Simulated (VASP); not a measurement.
# BAs (R3m) in VASP: further runs

BAs is run at these levels: PBE, r2SCAN, HSE06; tasks: single point.

All numbers are computed with VASP 6.6.1; they aren't measurements. Logs are shortened: lines on timing, memory, paths and dates and some standing lists are left out, and cuts for length are marked.

### 1 The cell of the first run

It takes space group R3m (No. 160, trigonal). Conventional cell: a = 3.328 Å, b = 3.328 Å, c = 8.315 Å, α = 90.00°, β = 90.00°, γ = 120.00°. Within 2.7 Å of B (site symmetry 3m) lie 4 As at 2.05 to 2.07 Å. Within 2.7 Å of As (site symmetry 3m) lie 4 B at 2.05 to 2.07 Å.

### 2 Single point, PBE (epitaxial 111 strain -1.6%)

File INCAR:

```
ALGO = Normal
EDIFF = 1E-6
ENCUT = 500
GGA = PE
GGA_COMPAT = False
ISIF = 2
ISMEAR = -1
LASPH = True
LCHARG = False
LREAL = False
LWAVE = False
NBANDS = 11
NELM = 120
PREC = Accurate
SIGMA = 0.02
```

File KPOINTS:

```
k-points
0
Gamma
  10 10 10
```

File POSCAR:

```
BAs
1.0
    0.0312616785      2.3846202145      2.3846202145
    2.3846202145      0.0312616785      2.3846202145
    2.3846202145      2.3846202145      0.0312616785
B As
1 1
Direct
    0.0005681580      0.0005681580      0.0005681580
    0.2494318420      0.2494318420      0.2494318420
```

Potentials or basis: VASP PAW PBE potentials, release 64 (B, As).

The run is started by

```bash
$ cat potpaw_PBE.64/B/POTCAR potpaw_PBE.64/As/POTCAR > POTCAR
$ mpirun -np 1 vasp_std > vasp.out
```

OUTCAR:

```text
EDIFF = 1E-6
   ENCUT = 500
   GGA = PE
   ISIF = 2
   ISMEAR = -1
   LASPH = True
   LREAL = False
   NELM = 120
   PREC = Accurate

 ion  position               nearest neighbor table
   1  0.001  0.001  0.001-   2 2.05   2 2.05   2 2.05   2 2.07
   2  0.249  0.249  0.249-   1 2.05   1 2.05   1 2.05   1 2.07

  LATTYP: Found a trigonal (rhomboedric) cell.
 ALAT       =     3.3725071427
 COS(alpha) =     0.5130656207

  Lattice vectors:

 A1 = (   0.0312616785,   2.3846202145,   2.3846202145)
 A2 = (   2.3846202145,   0.0312616785,   2.3846202145)
 A3 = (   2.3846202145,   2.3846202145,   0.0312616785)

Analysis of symmetry for initial positions (statically):
=====================================================================
 Subroutine PRICEL returns:
 Original cell was already a primitive cell.

 Routine SETGRP: Setting up the symmetry group for a
 trigonal (rhombohedral) supercell.

 Subroutine GETGRP returns: Found  6 space group operations
 (whereof  6 operations were pure point group operations)
 out of a pool of 12 trial point group operations.

The static configuration has the point symmetry C_3v.

Analysis of symmetry for dynamics (positions and initial velocities):
=====================================================================
 Subroutine PRICEL returns:
 Original cell was already a primitive cell.

 Routine SETGRP: Setting up the symmetry group for a
 trigonal (rhombohedral) supercell.

 Subroutine GETGRP returns: Found  6 space group operations
 (whereof  6 operations were pure point group operations)
 out of a pool of 12 trial point group operations.

The dynamic configuration has the point symmetry C_3v.

 Subroutine INISYM returns: Found  6 space group operations
 (whereof  6 operations are pure point group operations),
 and found     1 'primitive' translations

----------------------------------------------------------------------------------------

                                     Primitive cell

  volume of cell :      26.5866

  direct lattice vectors                    reciprocal lattice vectors
     0.031261679  2.384620214  2.384620214    -0.213845904  0.211078724  0.211078724
     2.384620214  0.031261679  2.384620214     0.211078724 -0.213845904  0.211078724
     2.384620214  2.384620214  0.031261679     0.211078724  0.211078724 -0.213845904

  length of vectors
     3.372507143  3.372507143  3.372507143     0.367203657  0.367203657  0.367203657

  position of ions in fractional coordinates (direct lattice)
     0.000568158  0.000568158  0.000568158
     0.249431842  0.249431842  0.249431842

  ion indices of the primitive-cell ions
   primitive index   ion index
                 1           1
                 2           2

----------------------------------------------------------------------------------------

 KPOINTS: k-points

Automatic generation of k-mesh.
 Grid dimensions read from file:
 generate k-points for:   10   10   10

 Generating k-lattice:

  Cartesian coordinates                     Fractional coordinates (reciprocal lattice)
    -0.021384590  0.021107872  0.021107872     0.100000000 -0.000000000 -0.000000000
     0.021107872 -0.021384590  0.021107872    -0.000000000  0.100000000 -0.000000000
     0.021107872  0.021107872 -0.021384590    -0.000000000 -0.000000000  0.100000000

  Length of vectors
     0.036720366  0.036720366  0.036720366

  Shift w.r.t. Gamma in fractional coordinates (k-lattice)
     0.000000000  0.000000000  0.000000000

 Subroutine IBZKPT returns following result:
 ===========================================

 Found    116 irreducible k-points:

 Following reciprocal coordinates:
            Coordinates               Weight
  0.000000  0.000000  0.000000      1.000000
  0.100000 -0.000000 -0.000000      6.000000
  0.200000 -0.000000 -0.000000      6.000000
  0.300000 -0.000000 -0.000000      6.000000
  0.400000 -0.000000 -0.000000      6.000000
  0.500000  0.000000 -0.000000      3.000000
[... 16 lines left out ...]
  0.300000  0.300000  0.000000      6.000000
  0.400000  0.300000 -0.000000     12.000000
 [... further k-points ...]
   k-points           NKPTS =    116   k-points in BZ     NKDIM =    116   number of bands    NBANDS=     11
   number of dos      NEDOS =    301   number of ions     NIONS =      2
   total plane-waves  NPLWV =  21952
   dimension x,y,z NGX =    28 NGY =   28 NGZ =   28
   dimension x,y,z NGXF=    56 NGYF=   56 NGZF=   56
   ions per type =               1   1
   NGX,Y,Z   is equivalent  to a cutoff of  13.80, 13.80, 13.80 a.u.
   NGXF,Y,Z  is equivalent  to a cutoff of  27.60, 27.60, 27.60 a.u.
 SYSTEM =  unknown system
   PREC   = accura    normal or accurate (medium, high low for compatibility)
   ISTART =      0    job   : 0-new  1-cont  2-samecut
   ICHARG =      2    charge: 1-file 2-atom 10-const
   ISPIN  =      1    spin polarized calculation?
   LNONCOLLINEAR =      F non collinear calculations
   LSORBIT =      F    spin-orbit coupling
   LASPH  =      T    aspherical Exc in radial PAW
   ENCUT  =  500.0 eV  36.75 Ry    6.06 a.u.   6.15  6.15  6.15*2*pi/ulx,y,z
   NELM   =    120;   NELMIN=  2; NELMDL= -5     # of ELM steps
   EDIFF  = 0.1E-05   stopping-criterion for ELM
   LREAL  =      F    real-space projection
   EDIFFG = 0.1E-04   stopping-criterion for IOM
   NSW    =      0    number of steps for IOM
   IBRION =     -1    ionic relax: 0-MD 1-quasi-New 2-CG
   NFREE  =      0    steps in history (QN), initial steepest desc. (CG)
   ISIF   =      2    stress and relaxation
   ISYM   =      2    0-nonsym 1-usesym 2-fastsym
   POTIM  = 0.5000    time-step for ionic-motion
   TEBEG  =    0.0;   TEEND  =   0.0 temperature during run
   PSTRESS=    0.0 pullay stress
   NELECT =       8.0000    total number of electrons
   NUPDOWN=      -1.0000    fix difference up-down
   EMIN   =  10.00;   EMAX   =-10.00  energy-range for DOS
   EFERMI =   0.00;   METHOD = LEGACY
   ISMEAR =    -1;   SIGMA  =   0.02  broadening in eV -4-tet -1-fermi 0-gaus
   EFERMI_NEDOS =   21; number of points for ismear=-14 and -15
   IALGO  =     38    algorithm
   IMIX   =      4    mixing-type and parameters
     AMIX     =   0.40;   BMIX     =  1.00
     AMIX_MAG =   1.60;   BMIX_MAG =  1.00
  volume/ion in A,a.u.               =      13.29        89.71
  Fermi-wavevector in a.u.,A,eV,Ry     =   1.097027  2.073080 16.374171  1.203468
  Thomas-Fermi vector in A             =   2.233379
   LORBIT       =      0    0 simple, 1 ext, 2 COOP (PROOUT), +10 PAW based schemes
   GGA     = PE    functional components
   LHFCALC =     F    Hartree Fock is set to
   AEXX    =    0.0000 exact exchange contribution
   IVDW    =     0    specifies the selected vdW correction
   LEPSILON=     F    determine dielectric tensor
   LRPA    =     F    only Hartree local field effects (RPA)
 non-spin polarized calculation
  energy-cutoff  :      500.00
  volume of cell :       26.59
 maximum number of plane-waves:       688
 NGX is ok and might be reduce to    28
   NGX = 13   NGY = 13   NGZ = 13

 number of electron       8.0000000 magnetization

 Free energy of the ion-electron system (eV)
  ---------------------------------------------------
  ext. energy  EPLUGINS =         0.00000000
  ---------------------------------------------------
  free energy    TOTEN  =       -11.37714709 eV

  energy without entropy =      -11.37714709  energy(sigma->0) =      -11.37714709

 E-fermi :   6.8509     XC(G=0): -10.6920

 val. band max:        6.4587356546   @ k =   0.0000   0.0000   0.0000
 cond. band min:       7.5367065856   @ k =   0.4000   0.4000  -0.0000
 fundamental gap:      1.0779709311
 Fermi energy:         6.8509074539

 k-point     1 :       0.0000    0.0000    0.0000
  band No.  band energies     occupation
      1      -9.2281      2.00000
      2       6.2879      2.00000
      3       6.4587      2.00000
      4       6.4587      2.00000
      5       9.4603      0.00000
      6       9.8166      0.00000
      7       9.8166      0.00000
      8      11.4525      0.00000
      9      16.1169      0.00000
     10      19.4568      0.00000
     11      19.4568      0.00000

 k-point     2 :       0.1000   -0.0000   -0.0000
  band No.  band energies     occupation
      1      -9.0582      2.00000
      2       5.0491      2.00000
      3       5.9938      2.00000
      4       6.1376      2.00000
      5       9.7590      0.00000
      6      10.0613      0.00000
      7      10.2276      0.00000
      8      12.2944      0.00000
      9      16.7964      0.00000
     10      18.2794      0.00000
     11      18.3945      0.00000

 k-point     3 :       0.2000   -0.0000   -0.0000
  band No.  band energies     occupation
      1      -8.5563      2.00000
      2       2.6433      2.00000
      3       5.4068      2.00000
      4       5.5283      2.00000
      5       9.6503      0.00000
      6      10.7197      0.00000
      7      10.9487      0.00000
      8      13.8298      0.00000
      9      17.4421      0.00000
     10      17.7169      0.00000
     11      17.8096      0.00000

 k-point     4 :       0.3000   -0.0000   -0.0000
  band No.  band energies     occupation
      1      -7.7574      2.00000
      2       0.2888      2.00000
      3       4.8962      2.00000
      4       4.9902      2.00000
      5       9.3877      0.00000
      6      11.1355      0.00000
      7      11.3156      0.00000
      8      14.9839      0.00000
      9      17.7163      0.00000
     10      18.0672      0.00000
     11      18.2671      0.00000

 k-point     5 :       0.4000   -0.0000   -0.0000
  band No.  band energies     occupation
      1      -6.7916      2.00000
      2      -1.6566      2.00000
      3       4.5717      2.00000
      4       4.6447      2.00000
      5       9.2070      0.00000
      6      11.1502      0.00000
      7      11.3051      0.00000
      8      15.2982      0.00000
      9      18.5831      0.00000
     10      19.5203      0.00000
     11      19.9164      0.00000
[... 211 lines left out ...]
 k-point    21 :      -0.3000    0.2000   -0.0000
  band No.  band energies     occupation
      1      -6.5644      2.00000
      2      -0.7548      2.00000
      3       1.6892      2.00000
      4       4.3387      2.00000
      5       9.8816      0.00000
      6      12.2799      0.00000
      7      12.7275      0.00000
      8      14.5916      0.00000
      9      17.0452      0.00000
     10      18.8479      0.00000
     11      22.0578      0.00000

 k-point    22 :      -0.2000    0.2000    0.0000
  band No.  band energies     occupation
      1      -7.4758      2.00000
      2       0.8688      2.00000
      3       2.2575      2.00000
      4       5.0274      2.00000
      5      10.3136      0.00000
      6      11.5039      0.00000
      7      12.4459      0.00000
      8      13.4852      0.00000
      9      16.2000      0.00000
     10      19.3100      0.00000
     11      20.9903      0.00000

 k-point    23 :       0.3000    0.3000    0.0000
  band No.  band energies     occupation
      1      -7.2649      2.00000
      2       1.1560      2.00000
      3       3.0317      2.00000
      4       3.2281      2.00000
      5       7.7774      0.00000
      6      10.0787      0.00000
      7      14.9809      0.00000
      8      15.0227      0.00000
      9      17.6427      0.00000
     10      21.6346      0.00000
     11      21.7599      0.00000

 k-point    24 :       0.4000    0.3000   -0.0000
  band No.  band energies     occupation
      1      -6.5123      2.00000
      2      -0.1049      2.00000
      3       2.3852      2.00000
      4       2.7288      2.00000
      5       8.0303      0.00000
      6       9.8876      0.00000
      7      15.3596      0.00000
      8      15.6651      0.00000
      9      18.6706      0.00000
     10      22.3732      0.00000
     11      22.5745      0.00000

 [... further k-points ...]

------------------------ aborting loop because EDIFF is reached ----------------------------------------

  FORCE on cell =-STRESS in cart. coord.  units (eV):
  Direction    XX          YY          ZZ          XY          YZ          ZX
  --------------------------------------------------------------------------------------
  -------------------------------------------------------------------------------------
  Total        1.2056532      1.2056532      1.2056532     -0.3535750     -0.3535750     -0.3535750
  in kB       72.6557739     72.6557739     72.6557739    -21.3073405    -21.3073405    -21.3073405
  external PRESSURE =      72.6557739 kB  Pullay stress =       0.0000000 kB

 VOLUME and BASIS-vectors are now :
 -----------------------------------------------------------------------------
  energy-cutoff  :      500.00
  volume of cell :       26.59
      direct lattice vectors                 reciprocal lattice vectors
     0.031261679  2.384620214  2.384620214    -0.213845904  0.211078724  0.211078724
     2.384620214  0.031261679  2.384620214     0.211078724 -0.213845904  0.211078724
     2.384620214  2.384620214  0.031261679     0.211078724  0.211078724 -0.213845904

 POSITION                                       TOTAL-FORCE (eV/Angst)
 -----------------------------------------------------------------------------------
      0.00273      0.00273      0.00273         0.013960      0.013960      0.013960
      1.19740      1.19740      1.19740        -0.013960     -0.013960     -0.013960
 -----------------------------------------------------------------------------------
    total drift:                               -0.000150     -0.000150     -0.000150

  FREE ENERGIE OF THE ION-ELECTRON SYSTEM (eV)
  ---------------------------------------------------
  free  energy   TOTEN  =       -11.3771470900 eV

  energy  without entropy=      -11.3771470900  energy(sigma->0) =      -11.37714709
```

It took 24 s on 1 thread of Intel Xeon Platinum 8488C (Sapphire Rapids), shared host; peak memory 0.18 GiB.

Results:

```yaml
Free_energy: -11.3771 eV
Pressure: 7.3 GPa
Largest_force: 0.024 eV/Å
Band_gap_on_the_k_mesh: 1.08 eV (least direct gap 3.00 eV)
```

Forces on the atoms (eV/Å):
```
B    0.014  0.014  0.014
As  -0.014 -0.014 -0.014
```

Stress tensor (GPa, compression positive):
```
 7.27 -2.13 -2.13
-2.13  7.27 -2.13
-2.13 -2.13  7.27
```

Levels at points of the mesh, in eV from the valence-band top:
```
           k point  band 1  band 2  band 3  band 4  band 5  band 6  band 7  band 8  band 9
(0.00, 0.00, 0.00)  -15.69   -0.17    0.00    0.00    3.00    3.36    3.36    4.99    9.66
(0.50, 0.00, 0.00)  -12.67   -9.02   -2.00   -1.93    2.69    4.64    4.80    8.82   12.82
(0.50, 0.50, 0.00)  -11.37   -8.73   -4.34   -4.14    1.21    1.49   11.51   11.54   13.07
(0.50, 0.50, 0.50)  -12.87   -9.05   -1.78   -1.78    3.05    4.86    4.86    8.96   12.79
```

Caveat: the cell differs from its parent crystal (epitaxial 111 strain -1.6%); the cell stands under pressure.

(Part 1 of 2 ends here.)
